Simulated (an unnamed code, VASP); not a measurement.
Two plane-wave programs on Ta3Ru

```
Ta Ru
1.0
     0.00000    3.15227    3.15227
     3.15227    0.00000    3.15227
     3.15227    3.15227    0.00000
Ta Ru
3 1
Cartesian
  1.5761 1.5761 1.5761
  4.7284 4.7284 4.7284
  3.1523 3.1523 3.1523
  0.0000 0.0000 0.0000
```

Alike in both runs: task single point; functional LDA; k mesh 12 × 12 × 12; occupations fermi-dirac, width 0.15 eV; no spin polarisation.

|  | VASP | unnamed code |
| --- | --- | --- |
| version | VASP 6.6.1 | unnamed code |
| potentials or method | VASP PAW LDA potentials, release 64 (Ta_pv, Ru_pv) | scalar-relativistic, plane waves, PAW |
| plane-wave cutoff (eV) | 520 | 420 |
| valence electrons in the cell | 47 | 55 |

The unnamed code gave:

| Item | Value |
| --- | --- |
| gap on the k mesh at the Fermi level (eV) | none |
| pressure (GPa) | 5.4 |

Q: Estimate VASP's values.

A: gap on the k mesh at the Fermi level (eV): none; pressure (GPa): 6.5.

LDA's correlation is that of Perdew and Zunger in VASP and of Perdew and Wang (1992) in the unnamed code. A gap of «none» marks a metal or a gap that the smearing closes. VASP's potentials hold 47 valence electrons a cell and the unnamed code's 55, so a difference there can come from the potentials and not from the codes.

Neither program's run includes spin-orbit coupling.

How long it took:

- unnamed code: 2.9 s of wall time on 2 threads of an Arm Neoverse V2, started by `dft run input.yaml --threads 2 --pin off --max-ram 6144MiB --backend cpu --events-out ev --progress --plain --runs-dir out`.

Each time is that of a single run on a host shared with other jobs, which can slow it. A run may also have computed things that aren't shown. The unnamed code was a development build.
